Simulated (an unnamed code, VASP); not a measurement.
## Two plane-wave programs on CuSi16

The input INCAR:

```
SYSTEM = CuSi16
ALGO = Normal
EDIFF = 1E-6
EDIFFG = -0.03
ENCUT = 520
GGA = PE
IBRION = 2
ISIF = 2
ISMEAR = -1
ISPIN = 2
KPAR = 2
LASPH = .True.
LCHARG = .False.
LMAXMIX = 4
LORBIT = 11
LREAL = Auto
LWAVE = .False.
MAGMOM = 0 0 0 0 0 0 0 0 0 0 0 0 0 0 0 0 1
NELM = 150
NSW = 80
PREC = Accurate
SIGMA = 0.05
```

The input KPOINTS:

```
k-points
0
Gamma
  2 2 2
  0 0 0
```

The input POSCAR:

```
CuSi16
1.0
    0.0000000000      5.4300000000      5.4300000000
    5.4300000000      0.0000000000      5.4300000000
    5.4300000000      5.4300000000      0.0000000000
Si Cu
16 1
Direct
    0.0000000000      0.0000000000      0.0000000000
    0.1250000000      0.1250000000      0.1250000000
    0.0000000000      0.0000000000      0.5000000000
    0.1250000000      0.1250000000      0.6250000000
    0.0000000000      0.5000000000      0.0000000000
    0.1250000000      0.6250000000      0.1250000000
    0.0000000000      0.5000000000      0.5000000000
    0.1250000000      0.6250000000      0.6250000000
    0.5000000000      0.0000000000      0.0000000000
    0.6250000000      0.1250000000      0.1250000000
    0.5000000000      0.0000000000      0.5000000000
    0.6250000000      0.1250000000      0.6250000000
    0.5000000000      0.5000000000      0.0000000000
    0.6250000000      0.6250000000      0.1250000000
    0.5000000000      0.5000000000      0.5000000000
    0.6250000000      0.6250000000      0.6250000000
    0.8720477200      0.3794425800      0.3779214800
```

Input for the unnamed code:

```yaml
crystal:
  lattice:
    - [0.0, 5.43, 5.43]
    - [5.43, 0.0, 5.43]
    - [5.43, 5.43, 0.0]
  atoms:
    - { symbol: Si, position: [0.0, 0.0, 0.0] }
    - { symbol: Si, position: [0.125, 0.125, 0.125] }
    - { symbol: Si, position: [0.0, 0.0, 0.5] }
    - { symbol: Si, position: [0.125, 0.125, 0.625] }
    - { symbol: Si, position: [0.0, 0.5, 0.0] }
    - { symbol: Si, position: [0.125, 0.625, 0.125] }
    - { symbol: Si, position: [0.0, 0.5, 0.5] }
    - { symbol: Si, position: [0.125, 0.625, 0.625] }
    - { symbol: Si, position: [0.5, 0.0, 0.0] }
    - { symbol: Si, position: [0.625, 0.125, 0.125] }
    - { symbol: Si, position: [0.5, 0.0, 0.5] }
    - { symbol: Si, position: [0.625, 0.125, 0.625] }
    - { symbol: Si, position: [0.5, 0.5, 0.0] }
    - { symbol: Si, position: [0.625, 0.625, 0.125] }
    - { symbol: Si, position: [0.5, 0.5, 0.5] }
    - { symbol: Si, position: [0.625, 0.625, 0.625] }
    - { symbol: Cu, position: [0.87204772, 0.37944258, 0.37792148], spin: 1.0 }
magnetization:
  spin_polarized: true
basis:
  ecutwfc: 420.0
kpoints:
  mp_grid: { grid: [2, 2, 2] }
hamiltonian:
  xc: pbe
  pseudopotentials: { kind: paw, paw: { folder: soft_1 } }
scf:
  occupations: { method: fermi_dirac, width: 0.05 }
  lower_state_search: "off"
relax:
  f_tol: 0.03
  max_steps: 60
  adjacent_minimum: "off"
output:
  write_density: true
  write_potential: true
  elf: true
  volumetric_format: npy
```

Alike in both runs: task relaxation of the atoms; functional PBE; k mesh 2 × 2 × 2; occupations fermi-dirac, width 0.05 eV; collinear spin.

|  | VASP | unnamed code |
| --- | --- | --- |
| version | VASP 6.6.1 | unnamed code |
| potentials or method | VASP PAW PBE potentials, release 64 (Si, Cu) | scalar-relativistic, plane waves, PAW |
| plane-wave cutoff (eV) | 520 | 420 |
| valence electrons in the cell | 75 | 83 |

```csv
,VASP,unnamed code,unnamed code less VASP
net moment per atom (μB),0.00,0.00,0.000
```

VASP's potentials hold 75 valence electrons a cell and the unnamed code's 83, so a difference there can come from the potentials and not from the codes. The unnamed code's warnings: seeded moment not kept.

The k mesh is coarse, so the values compare programs but aren't converged.

Run times:

|  | unnamed code | VASP |
| --- | --- | --- |
| wall time | 45 s | not given |
| run on | 2 threads | 4 cores (one MPI rank each) |
| processor | Arm Neoverse V2 | Intel Xeon 6975P-C (Granite Rapids) |
| launch command | `dft run input.yaml --threads 2 --pin off --max-ram 5120MiB --backend cpu --events-out ev --progress --plain --runs-dir out` | `mpirun -np 4 vasp_std > vasp.out` |

Each time is that of a single run on a shared host, so it is rough. The unnamed code's time covers its whole relaxation, of 4 steps. The unnamed code was a development build. These times show the scale of the cost.
